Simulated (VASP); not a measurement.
# BaH2 (P6_3/mmc) in VASP: single point with PBEsol

Aim: the single point of BaH2 with PBEsol.

Program: VASP 6.6.1. These are calculated values, not measurements. Logs are shortened: lines on timing, memory, paths and dates and some standing lists are left out, and cuts for length are marked.

### Step 1. The cell of the first run

The structure is hexagonal, space group P6_3/mmc (No. 194). The conventional cell has a = 4.462 Å, b = 4.462 Å, c = 6.055 Å, α = 90.00°, β = 90.00°, γ = 120.00°. Within 3.4 Å of Ba (site symmetry -6m2) lie 11 H at 2.58 to 3.03 Å. Within 3.4 Å of H (site symmetry -6m2) lie 5 Ba at 2.58 to 3.03 Å and 6 H at 2.99 Å. H (site symmetry -3m) has 6 Ba at 2.99 Å and 8 H at 2.99 to 3.03 Å within 3.9 Å.

### Step 2. Single point, PBEsol

INCAR reads:

```
SYSTEM = BaH2
ALGO     = Normal         ! electronic algorithm
EDIFF    = 1E-6           ! SCF threshold, eV
ENCUT    = 500            ! plane-wave cutoff, eV
GGA      = PS             ! functional
GGA_COMPAT= .False.      
ISIF     = 2              ! what is computed and relaxed
ISMEAR   = 0              ! smearing method
LASPH    = .True.         ! aspherical terms in the spheres
LCHARG   = .False.        ! write CHGCAR
LREAL    = .False.        ! projectors in reciprocal space
LWAVE    = .False.        ! write WAVECAR
NBANDS   = 21             ! bands
NELM     = 120            ! most SCF steps
PREC     = Accurate       ! precision mode
SIGMA    = 0.02           ! smearing width, eV
```

KPOINTS reads:

```
k-points
0
Gamma
  6 6 4
  0 0 0
```

POSCAR reads:

```
BaH2
1.0
    4.4620250523      0.0000000000      0.0000000000
   -2.2310125262      3.8642270477      0.0000000000
    0.0000000000      0.0000000000      6.0552925900
Ba H
2 4
Direct
    0.6666666700      0.3333333300      0.7500000000
    0.3333333300      0.6666666700      0.2500000000
    0.3333333300      0.6666666700      0.7500000000
    0.6666666700      0.3333333300      0.2500000000
    0.0000000000      0.0000000000      0.5000000000
    0.0000000000      0.0000000000      0.0000000000
```

Potentials or basis: VASP PAW PBE potentials, release 64 (Ba_sv, H).

Command:

```console
> cat potpaw_PBE.64/Ba_sv/POTCAR potpaw_PBE.64/H/POTCAR > POTCAR
> mpirun -np 1 vasp_std > vasp.out
```

OUTCAR:

```text
SYSTEM = BaH2
   EDIFF = 1E-6
   ENCUT = 500
   GGA = PS
   ISIF = 2
   ISMEAR = 0
   LASPH = .True.
   LREAL = .False.
   NELM = 120
   PREC = Accurate

 ion  position               nearest neighbor table
   1  0.667  0.333  0.750-   3 2.58   3 2.58   3 2.58   2 3.98   2 3.98   2 3.98   2 3.98   2 3.98
                             2 3.98
   2  0.333  0.667  0.250-   4 2.58   4 2.58   4 2.58   1 3.98   1 3.98   1 3.98   1 3.98   1 3.98
                             1 3.98
   3  0.333  0.667  0.750-   1 2.58   1 2.58   1 2.58
   4  0.667  0.333  0.250-   2 2.58   2 2.58   2 2.58
   5  0.000  0.000  0.500-
   6  0.000  0.000  0.000-

  LATTYP: Found a hexagonal cell.
 ALAT       =     4.4620250523
 C/A-ratio  =     1.3570727459

  Lattice vectors:

 A1 = (   4.4620250523,   0.0000000000,   0.0000000000)
 A2 = (  -2.2310125262,   3.8642270477,   0.0000000000)
 A3 = (   0.0000000000,   0.0000000000,   6.0552925900)

Analysis of symmetry for initial positions (statically):
=====================================================================
 Subroutine PRICEL returns:
 Original cell was already a primitive cell.

 Routine SETGRP: Setting up the symmetry group for a
 hexagonal supercell.

 Subroutine GETGRP returns: Found 24 space group operations
 (whereof 12 operations were pure point group operations)
 out of a pool of 24 trial point group operations.

The static configuration has the point symmetry D_3d.
 The point group associated with its full space group is D_6h.

Analysis of symmetry for dynamics (positions and initial velocities):
=====================================================================
 Subroutine PRICEL returns:
 Original cell was already a primitive cell.

 Routine SETGRP: Setting up the symmetry group for a
 hexagonal supercell.

 Subroutine GETGRP returns: Found 24 space group operations
 (whereof 12 operations were pure point group operations)
 out of a pool of 24 trial point group operations.

The dynamic configuration has the point symmetry D_3d.
 The point group associated with its full space group is D_6h.

 Subroutine INISYM returns: Found 24 space group operations
 (whereof 12 operations are pure point group operations),
 and found     1 'primitive' translations

----------------------------------------------------------------------------------------

                                     Primitive cell

  volume of cell :     104.4070

  direct lattice vectors                    reciprocal lattice vectors
     4.462025052  0.000000000  0.000000000     0.224113488  0.129391983  0.000000000
[... 96 lines left out ...]
   ISIF   =      2    stress and relaxation
   ISYM   =      2    0-nonsym 1-usesym 2-fastsym
   POTIM  = 0.5000    time-step for ionic-motion
   TEBEG  =    0.0;   TEEND  =   0.0 temperature during run
   PSTRESS=    0.0 pullay stress
   NELECT =      24.0000    total number of electrons
   NUPDOWN=      -1.0000    fix difference up-down
   EMIN   =  10.00;   EMAX   =-10.00  energy-range for DOS
   EFERMI =   0.00;   METHOD = LEGACY
   ISMEAR =     0;   SIGMA  =   0.02  broadening in eV -4-tet -1-fermi 0-gaus
   EFERMI_NEDOS =   21; number of points for ismear=-14 and -15
   IALGO  =     38    algorithm
   IMIX   =      4    mixing-type and parameters
     AMIX     =   0.40;   BMIX     =  1.00
     AMIX_MAG =   1.60;   BMIX_MAG =  1.00
  volume/ion in A,a.u.               =      17.40       117.43
  Fermi-wavevector in a.u.,A,eV,Ry     =   1.002848  1.895109 13.683448  1.005705
  Thomas-Fermi vector in A             =   2.135362
   LORBIT       =      0    0 simple, 1 ext, 2 COOP (PROOUT), +10 PAW based schemes
   GGA     = PS    functional components
   LHFCALC =     F    Hartree Fock is set to
   AEXX    =    0.0000 exact exchange contribution
   IVDW    =     0    specifies the selected vdW correction
   LEPSILON=     F    determine dielectric tensor
   LRPA    =     F    only Hartree local field effects (RPA)
 non-spin polarized calculation
 Gauss-broadening in eV      SIGMA  =   0.02
  energy-cutoff  :      500.00
  volume of cell :      104.41
 maximum number of plane-waves:      2676
 NGX is ok and might be reduce to    36

 number of electron      23.9999999 magnetization

 Free energy of the ion-electron system (eV)
  ---------------------------------------------------
  ext. energy  EPLUGINS =         0.00000000
  ---------------------------------------------------
  free energy    TOTEN  =       -20.43360403 eV

  energy without entropy =      -20.43360403  energy(sigma->0) =      -20.43360403

 E-fermi :   1.1671     XC(G=0):  -8.8395

 val. band max:        1.0811278618   @ k =   0.0000   0.0000   0.0000
 cond. band min:       2.5062269344   @ k =   0.3333   0.3333   0.5000
 fundamental gap:      1.4250990726
 Fermi energy:         1.1671228221

 k-point     1 :       0.0000    0.0000    0.0000
  band No.  band energies     occupation
      1     -26.0514      2.00000
      2     -25.8748      2.00000
      3     -11.8980      2.00000
      4     -11.0646      2.00000
      5     -11.0646      2.00000
      6     -10.8149      2.00000
[... 493 lines left out ...]
     20       8.6134      0.00000
     21       8.6993      0.00000

------------------------ aborting loop because EDIFF is reached ----------------------------------------

  FORCE on cell =-STRESS in cart. coord.  units (eV):
  Direction    XX          YY          ZZ          XY          YZ          ZX
  --------------------------------------------------------------------------------------
  -------------------------------------------------------------------------------------
  Total       -1.1530208     -1.1530208     -1.1685612      0.0000000      0.0000000      0.0000000
  in kB      -17.6936717    -17.6936717    -17.9321461      0.0000000      0.0000000      0.0000000
  external PRESSURE =     -17.7731632 kB  Pullay stress =       0.0000000 kB

 VOLUME and BASIS-vectors are now :
 -----------------------------------------------------------------------------
  energy-cutoff  :      500.00
  volume of cell :      104.41
      direct lattice vectors                 reciprocal lattice vectors
     4.462025052  0.000000000  0.000000000     0.224113488  0.129391983  0.000000000
    -2.231012526  3.864227048  0.000000000     0.000000000  0.258783966  0.000000000
     0.000000000  0.000000000  6.055292590     0.000000000  0.000000000  0.165144786

 POSITION                                       TOTAL-FORCE (eV/Angst)
 -----------------------------------------------------------------------------------
      2.23101      1.28808      4.54147        -0.000000      0.000000      0.000000
     -0.00000      2.57615      1.51382         0.000000     -0.000000      0.000000
     -0.00000      2.57615      4.54147        -0.000000      0.000000      0.000000
      2.23101      1.28808      1.51382         0.000000     -0.000000      0.000000
      0.00000      0.00000      3.02765         0.000000      0.000000      0.000000
      0.00000      0.00000      0.00000         0.000000      0.000000      0.000000
 -----------------------------------------------------------------------------------
    total drift:                               -0.000004      0.000002     -0.000000

  FREE ENERGIE OF THE ION-ELECTRON SYSTEM (eV)
  ---------------------------------------------------
  free  energy   TOTEN  =       -20.4336040348 eV

  energy  without entropy=      -20.4336040348  energy(sigma->0) =      -20.43360403
```

stdout:

```text
POSCAR found type information on POSCAR BaH
 POSCAR found :  2 types and       6 ions
 scaLAPACK will be used
 -----------------------------------------------------------------------------
|                                                                             |
|                                                                             |
|     You enforced a specific xc type in the INCAR file but a different       |
|     I HOPE YOU KNOW WHAT YOU ARE DOING!                                     |
|                                                                             |
 -----------------------------------------------------------------------------

 LDA part: xc-table for (Slater+PW92), standard interpolation
 POSCAR, INCAR and KPOINTS ok, starting setup
 FFT: planning ... GRIDC
 FFT: planning ... GRID_SOFT
 FFT: planning ... GRID
 WAVECAR not read
 entering main loop
```

Wall time 48 s (1 thread of Intel Xeon (Emerald Rapids), shared host); peak memory 0.25 GiB.

Results:

| Property | Result |
| --- | --- |
| Free energy | -20.4336 eV |
| Pressure | -1.8 GPa |
| Band gap on the k mesh | 1.43 eV (least direct gap 2.49 eV) |

Caveat: the PAW data sets were made with another functional, which shifts forces and pressure a little; spin-orbit coupling is left out, which moves the levels of the heavy elements.
